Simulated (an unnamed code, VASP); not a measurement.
**GaP in VASP and in the unnamed code**

Contents of INCAR:

```
SYSTEM = GaP
PREC = Accurate
ENCUT = 400
EDIFF = 1E-6
ISMEAR = 0
SIGMA = 0.05
LREAL = .FALSE.
LASPH = .TRUE.
NELM = 120
ALGO = Normal
ISIF = 2
LWAVE = .FALSE.
LCHARG = .FALSE.
LDIPOL = .TRUE.
IDIPOL = 3
DIPOL = 0.5 0.5 0.392
GGA = PE
IVDW = 12
NBANDS = 26
GGA_COMPAT = .FALSE.
NELMDL = -8
```

File KPOINTS:

```
Automatic mesh
0
G
  9 9 1
  0 0 0
```

File POSCAR:

```
GaP
1.0
    3.8810980839      0.0000000000      0.0000000000
   -1.9405490420      3.3611295353      0.0000000000
    0.0000000000      0.0000000000     18.2908070583
Ga P
2 2
Direct
    0.3333333333      0.6666666667      0.2676428390
    0.3333333333      0.6666666667      0.5385660144
    0.6666666667      0.3333333333      0.2460252293
    0.6666666667      0.3333333333      0.5169484047
```

Input for the unnamed code:

```yaml
crystal:
  lattice:
    - [3.8810980839, 0.0, 0.0]
    - [-1.940549042, 3.3611295353, 0.0]
    - [0.0, 0.0, 18.2908070583]
  atoms:
    - { symbol: Ga, position: [0.3333333333, 0.6666666667, 0.267642839] }
    - { symbol: P, position: [0.6666666667, 0.3333333333, 0.2460252293] }
    - { symbol: Ga, position: [0.3333333333, 0.6666666667, 0.5385660144] }
    - { symbol: P, position: [0.6666666667, 0.3333333333, 0.5169484047] }
basis:
  ecutwfc: 420
kpoints:
  mp_grid: { grid: [9, 9, 1] }
hamiltonian:
  xc: pbe
  dispersion: d3bj
scf:
  occupations: { method: gaussian, width: 0.05 }
output:
  forces: true
  eigenvalues: true
efield:
  axis: 3
  dipole_correction: true
  ramp_width: 0.04
```

Alike in both runs: task single point; functional PBE; dispersion D3(BJ); k mesh 9 × 9 × 1; occupations gaussian, width 0.05 eV; no spin polarisation.

|  | VASP | unnamed code |
| --- | --- | --- |
| version | VASP 6.6.1 | unnamed code |
| potentials or method | VASP PAW PBE potentials, release 64 (Ga_d, P), cutoff 400 eV | scalar-relativistic, plane waves, PAW |
| valence electrons in the cell | 36 | 36 |

VASP gave:

* gap on the k mesh at the Fermi level (eV): 0.95
* least direct gap on the mesh (eV): 1.32
* rms of the force components (eV/Å): 0.018

Question: Estimate the unnamed code's values.

Answer: gap on the k mesh at the Fermi level (eV): 0.94; least direct gap on the mesh (eV): 1.31; rms of the force components (eV/Å): 0.017.

How long it took:

|  | VASP | unnamed code |
| --- | --- | --- |
| wall time | not given | 2 s |
| run on | 1 core | 4 threads |
| processor | Intel Xeon 6975P-C (Granite Rapids) | Arm Neoverse V1 |
| launch command | `mpirun -np 1 vasp_std > vasp.out` | `dft run input.yaml --threads 4 --pin off --max-ram 12288MiB --backend cpu --events-out ev --progress --plain --runs-dir out` |

Each run was timed once on a shared host, so it is rough. A run may also have computed things that aren't shown. The unnamed code was a development build. These times show the scale of the cost.
